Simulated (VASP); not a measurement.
# Cl (Cmce) in VASP: single point with PBE

Aim: the single point of Cl with PBE.

Everything below comes from runs of VASP 6.6.1. Logs are shortened: lines on timing, memory, paths and dates and some standing lists are left out, and cuts for length are marked.

## 1. The cell of the first run

Symmetry: Cmce, No. 64, orthorhombic system. The conventional cell has a = 6.290 Å, b = 4.500 Å, c = 8.210 Å, α = 90.00°, β = 90.00°, γ = 90.00°. Cl (site symmetry m) has 1 Cl at 2.02 Å within 2.7 Å.

## 2. Single point, PBE

File INCAR:

```
SYSTEM = Cl
PREC = Accurate ; ENCUT = 500
EDIFF = 1E-6 ; ISMEAR = -1
SIGMA = 0.05 ; LREAL = .FALSE.
LASPH = .TRUE. ; NELM = 120
ALGO = Normal ; ISIF = 2
LWAVE = .FALSE. ; LCHARG = .FALSE.
GGA = PE ; NBANDS = 22
GGA_COMPAT = .FALSE.
```

File KPOINTS:

```
Automatic mesh
0
G
  5 5 2
  0 0 0
```

File POSCAR:

```
Cl
1.0
    3.1450000000     -2.2500000000      0.0000000000
    3.1450000000      2.2500000000      0.0000000000
    0.0000000000      0.0000000000      8.2100000000
Cl
4
Direct
    0.8700000000      0.1300000000      0.1000000000
    0.6300000000      0.3700000000      0.6000000000
    0.1300000000      0.8700000000      0.9000000000
    0.3700000000      0.6300000000      0.4000000000
```

Potentials or basis: VASP PAW PBE potentials, release 64 (Cl).

Launch:

```bash
$ cat potpaw_PBE.64/Cl/POTCAR > POTCAR
$ mpirun -np 1 vasp_std > vasp.out
```

OUTCAR:

```text
SYSTEM = Cl
   PREC = Accurate
   ENCUT = 500
   EDIFF = 1E-6
   ISMEAR = -1
   LREAL = .FALSE.
   LASPH = .TRUE.
   NELM = 120
   ISIF = 2
   GGA = PE

 ion  position               nearest neighbor table
   1  0.870  0.130  0.100-   3 2.02
   2  0.630  0.370  0.600-   4 2.02
   3  0.130  0.870  0.900-   1 2.02
   4  0.370  0.630  0.400-   2 2.02

  LATTYP: Found a base centered orthorhombic cell.
 ALAT       =     4.5000000000
 B/A-ratio  =     1.3977777778
 C/A-ratio  =     1.8244444444

  Lattice vectors:

 A1 = (  -3.1450000000,  -2.2500000000,   0.0000000000)
 A2 = (   3.1450000000,  -2.2500000000,   0.0000000000)
 A3 = (   0.0000000000,   0.0000000000,   8.2100000000)

Analysis of symmetry for initial positions (statically):
=====================================================================
 Subroutine PRICEL returns:
 Original cell was already a primitive cell.

 Routine SETGRP: Setting up the symmetry group for a
 base centered orthorhombic supercell.

 Subroutine GETGRP returns: Found  8 space group operations
 (whereof  4 operations were pure point group operations)
 out of a pool of  8 trial point group operations.

The static configuration has the point symmetry C_2h.
 The point group associated with its full space group is D_2h.

Analysis of symmetry for dynamics (positions and initial velocities):
=====================================================================
 Subroutine PRICEL returns:
 Original cell was already a primitive cell.

 Routine SETGRP: Setting up the symmetry group for a
 base centered orthorhombic supercell.

 Subroutine GETGRP returns: Found  8 space group operations
 (whereof  4 operations were pure point group operations)
 out of a pool of  8 trial point group operations.

The dynamic configuration has the point symmetry C_2h.
 The point group associated with its full space group is D_2h.

 Subroutine INISYM returns: Found  8 space group operations
 (whereof  4 operations are pure point group operations),
 and found     1 'primitive' translations

----------------------------------------------------------------------------------------

                                     Primitive cell

  volume of cell :     116.1920

  direct lattice vectors                    reciprocal lattice vectors
     3.145000000 -2.250000000  0.000000000     0.158982512 -0.222222222  0.000000000
     3.145000000  2.250000000  0.000000000     0.158982512  0.222222222  0.000000000
     0.000000000  0.000000000  8.210000000     0.000000000  0.000000000  0.121802680

  length of vectors
     3.866978795  3.866978795  8.210000000     0.273236445  0.273236445  0.121802680

  position of ions in fractional coordinates (direct lattice)
     0.870000000  0.130000000  0.100000000
     0.630000000  0.370000000  0.600000000
     0.130000000  0.870000000  0.900000000
     0.370000000  0.630000000  0.400000000

  ion indices of the primitive-cell ions
   primitive index   ion index
                 1           1
                 2           2
                 3           3
                 4           4

----------------------------------------------------------------------------------------

 KPOINTS: Automatic mesh

Automatic generation of k-mesh.
 Grid dimensions read from file:
 generate k-points for:    5    5    2

 Generating k-lattice:

  Cartesian coordinates                     Fractional coordinates (reciprocal lattice)
     0.031796502 -0.044444444  0.000000000     0.200000000  0.000000000  0.000000000
     0.031796502  0.044444444  0.000000000     0.000000000  0.200000000  0.000000000
     0.000000000  0.000000000  0.060901340     0.000000000  0.000000000  0.500000000

  Length of vectors
     0.054647289  0.054647289  0.060901340

  Shift w.r.t. Gamma in fractional coordinates (k-lattice)
     0.000000000  0.000000000  0.000000000

 Subroutine IBZKPT returns following result:
 ===========================================

 Found     18 irreducible k-points:

 Following reciprocal coordinates:
            Coordinates               Weight
  0.000000  0.000000  0.000000      1.000000
  0.200000 -0.000000  0.000000      4.000000
  0.400000  0.000000  0.000000      4.000000
  0.200000  0.200000  0.000000      2.000000
  0.400000  0.200000  0.000000      4.000000
 -0.400000  0.200000  0.000000      4.000000
[... 10 lines left out ...]
  0.400000  0.400000  0.500000      2.000000
 -0.400000  0.400000  0.500000      2.000000
   k-points           NKPTS =     18   k-points in BZ     NKDIM =     18   number of bands    NBANDS=     22
   number of dos      NEDOS =    301   number of ions     NIONS =      4
   total plane-waves  NPLWV =  47040
   dimension x,y,z NGX =    28 NGY =   28 NGZ =   60
   dimension x,y,z NGXF=    56 NGYF=   56 NGZF=  120
   ions per type =               4
   NGX,Y,Z   is equivalent  to a cutoff of  12.04, 12.04, 12.15 a.u.
   NGXF,Y,Z  is equivalent  to a cutoff of  24.08, 24.08, 24.30 a.u.
 SYSTEM =  Cl
   PREC   = accura    normal or accurate (medium, high low for compatibility)
   ISTART =      0    job   : 0-new  1-cont  2-samecut
   ICHARG =      2    charge: 1-file 2-atom 10-const
   ISPIN  =      1    spin polarized calculation?
   LNONCOLLINEAR =      F non collinear calculations
   LSORBIT =      F    spin-orbit coupling
   LASPH  =      T    aspherical Exc in radial PAW
   ENCUT  =  500.0 eV  36.75 Ry    6.06 a.u.   7.05  7.05 14.97*2*pi/ulx,y,z
   NELM   =    120;   NELMIN=  2; NELMDL= -5     # of ELM steps
   EDIFF  = 0.1E-05   stopping-criterion for ELM
   LREAL  =      F    real-space projection
   EDIFFG = 0.1E-04   stopping-criterion for IOM
   NSW    =      0    number of steps for IOM
   IBRION =     -1    ionic relax: 0-MD 1-quasi-New 2-CG
   NFREE  =      0    steps in history (QN), initial steepest desc. (CG)
   ISIF   =      2    stress and relaxation
   ISYM   =      2    0-nonsym 1-usesym 2-fastsym
   POTIM  = 0.5000    time-step for ionic-motion
   TEBEG  =    0.0;   TEEND  =   0.0 temperature during run
   PSTRESS=    0.0 pullay stress
   NELECT =      28.0000    total number of electrons
   NUPDOWN=      -1.0000    fix difference up-down
   EMIN   =  10.00;   EMAX   =-10.00  energy-range for DOS
   EFERMI =   0.00;   METHOD = LEGACY
   ISMEAR =    -1;   SIGMA  =   0.05  broadening in eV -4-tet -1-fermi 0-gaus
   EFERMI_NEDOS =   21; number of points for ismear=-14 and -15
   IALGO  =     38    algorithm
   IMIX   =      4    mixing-type and parameters
     AMIX     =   0.40;   BMIX     =  1.00
     AMIX_MAG =   1.60;   BMIX_MAG =  1.00
  volume/ion in A,a.u.               =      29.05       196.03
  Fermi-wavevector in a.u.,A,eV,Ry     =   1.018753  1.925163 14.120900  1.037857
  Thomas-Fermi vector in A             =   2.152228
   LORBIT       =      0    0 simple, 1 ext, 2 COOP (PROOUT), +10 PAW based schemes
   GGA     = PE    functional components
   LHFCALC =     F    Hartree Fock is set to
   AEXX    =    0.0000 exact exchange contribution
   IVDW    =     0    specifies the selected vdW correction
   LEPSILON=     F    determine dielectric tensor
   LRPA    =     F    only Hartree local field effects (RPA)
 non-spin polarized calculation
  energy-cutoff  :      500.00
  volume of cell :      116.19
 maximum number of plane-waves:      2970
   NGX = 15   NGY = 15   NGZ = 29

 number of electron      28.0000010 magnetization

 Free energy of the ion-electron system (eV)
  ---------------------------------------------------
  ext. energy  EPLUGINS =         0.00000000
  ---------------------------------------------------
  free energy    TOTEN  =        -7.31273014 eV

  energy without entropy =       -7.31273014  energy(sigma->0) =       -7.31273014

 E-fermi :   0.5288     XC(G=0):  -7.7353

 val. band max:       -0.6273493938   @ k =  -0.4000   0.4000   0.0000
 cond. band min:       1.9168417583   @ k =   0.0000   0.0000   0.0000
 fundamental gap:      2.5441911521
 Fermi energy:         0.5288174564

 k-point     1 :       0.0000    0.0000    0.0000
  band No.  band energies     occupation
      1     -17.2017      2.00000
      2     -16.9988      2.00000
      3     -13.2257      2.00000
      4     -12.6884      2.00000
      5      -5.9057      2.00000
      6      -5.1080      2.00000
[... 14 lines left out ...]
     21       9.6063      0.00000
     22       9.9346      0.00000

 k-point     2 :       0.2000   -0.0000    0.0000
  band No.  band energies     occupation
      1     -17.1350      2.00000
      2     -16.9680      2.00000
      3     -13.1810      2.00000
      4     -12.7518      2.00000
      5      -5.8939      2.00000
      6      -5.1949      2.00000
[... 14 lines left out ...]
     21       9.4540      0.00000
     22      10.1592      0.00000

 k-point     3 :       0.4000    0.0000    0.0000
  band No.  band energies     occupation
      1     -17.0025      2.00000
      2     -16.9369      2.00000
      3     -13.0655      2.00000
      4     -12.9054      2.00000
      5      -5.7872      2.00000
      6      -5.4810      2.00000
[... 14 lines left out ...]
     21      10.0559      0.00000
     22      10.7599      0.00000

 k-point     4 :       0.2000    0.2000    0.0000
  band No.  band energies     occupation
      1     -17.1244      2.00000
      2     -16.9408      2.00000
      3     -13.1688      2.00000
      4     -12.6981      2.00000
      5      -5.8586      2.00000
      6      -5.1773      2.00000
[... 14 lines left out ...]
     21       9.7010      0.00000
     22      10.0574      0.00000

 k-point     5 :       0.4000    0.2000    0.0000
  band No.  band energies     occupation
      1     -17.0269      2.00000
      2     -16.8943      2.00000
      3     -13.0980      2.00000
      4     -12.7766      2.00000
      5      -5.8016      2.00000
      6      -5.3136      2.00000
[... 267 lines left out ...]
 k-point    16 :      -0.2000    0.2000    0.5000
  band No.  band energies     occupation
      1     -16.9930      2.00000
      2     -16.9930      2.00000
      3     -12.9910      2.00000
      4     -12.9910      2.00000
      5      -5.5640      2.00000
      6      -5.5640      2.00000
[... 14 lines left out ...]
     21      10.0410      0.00000
     22      10.0410      0.00000

 k-point    17 :       0.4000    0.4000    0.5000
  band No.  band energies     occupation
      1     -16.9221      2.00000
      2     -16.9221      2.00000
      3     -12.8946      2.00000
      4     -12.8946      2.00000
      5      -5.5489      2.00000
      6      -5.5489      2.00000
[... 14 lines left out ...]
     21       9.8930      0.00000
     22       9.8930      0.00000

 k-point    18 :      -0.4000    0.4000    0.5000
  band No.  band energies     occupation
      1     -16.9047      2.00000
      2     -16.9047      2.00000
      3     -12.9181      2.00000
      4     -12.9181      2.00000
      5      -5.5448      2.00000
      6      -5.5448      2.00000
[... 14 lines left out ...]
     21       9.7752      0.00000
     22       9.7752      0.00000

------------------------ aborting loop because EDIFF is reached ----------------------------------------

  FORCE on cell =-STRESS in cart. coord.  units (eV):
  Direction    XX          YY          ZZ          XY          YZ          ZX
  --------------------------------------------------------------------------------------
  -------------------------------------------------------------------------------------
  Total        0.8555462      0.0449547     -0.3210587      0.0000000      0.0000000      0.0000000
  in kB       11.7971667      0.6198825     -4.4270941      0.0000000      0.0000000      0.0000000
  external PRESSURE =       2.6633184 kB  Pullay stress =       0.0000000 kB

 VOLUME and BASIS-vectors are now :
 -----------------------------------------------------------------------------
  energy-cutoff  :      500.00
  volume of cell :      116.19
      direct lattice vectors                 reciprocal lattice vectors
     3.145000000 -2.250000000  0.000000000     0.158982512 -0.222222222  0.000000000
     3.145000000  2.250000000  0.000000000     0.158982512  0.222222222  0.000000000
     0.000000000  0.000000000  8.210000000     0.000000000  0.000000000  0.121802680

 POSITION                                       TOTAL-FORCE (eV/Angst)
 -----------------------------------------------------------------------------------
      3.14500     -1.66500      0.82100         0.000000     -0.159210     -0.071235
      3.14500     -0.58500      4.92600         0.000000      0.159210     -0.071235
      3.14500      1.66500      7.38900         0.000000      0.159210      0.071235
      3.14500      0.58500      3.28400         0.000000     -0.159210      0.071235
 -----------------------------------------------------------------------------------
    total drift:                               -0.000000     -0.000000     -0.000000

  FREE ENERGIE OF THE ION-ELECTRON SYSTEM (eV)
  ---------------------------------------------------
  free  energy   TOTEN  =        -7.3127301404 eV

  energy  without entropy=       -7.3127301403  energy(sigma->0) =       -7.31273014
```

Run time: 44 s. Hardware: 1 thread of Intel Xeon (Emerald Rapids), shared host; peak memory 0.2 GiB.

What came out:

```
Free energy            : -7.3127 eV
Pressure               : 0.3 GPa
Largest force          : 0.174 eV/Å
Band gap on the k mesh : 2.54 eV (least direct gap 2.59 eV)
```

Forces in eV/Å, atoms in the order of the input:
```
Cl   0.000 -0.159 -0.071
Cl   0.000  0.159 -0.071
Cl   0.000  0.159  0.071
Cl   0.000 -0.159  0.071
```

Stress tensor (GPa, compression positive):
```
 1.18  0.00  0.00
 0.00  0.06  0.00
 0.00  0.00 -0.44
```

Levels at points of the mesh, in eV from the valence-band top:
```tsv
k point	band 12	band 13	band 14	band 15	band 16	band 17
(0.00, 0.00, 0.00)	-0.39	-0.14	-0.05	2.54	3.11	6.95
(0.00, 0.00, 0.50)	-0.63	-0.10	-0.10	2.74	2.74	7.51
```

Caveat: this functional lacks dispersion, which holds the molecules together, so the pressure and a relaxed volume are unreliable.
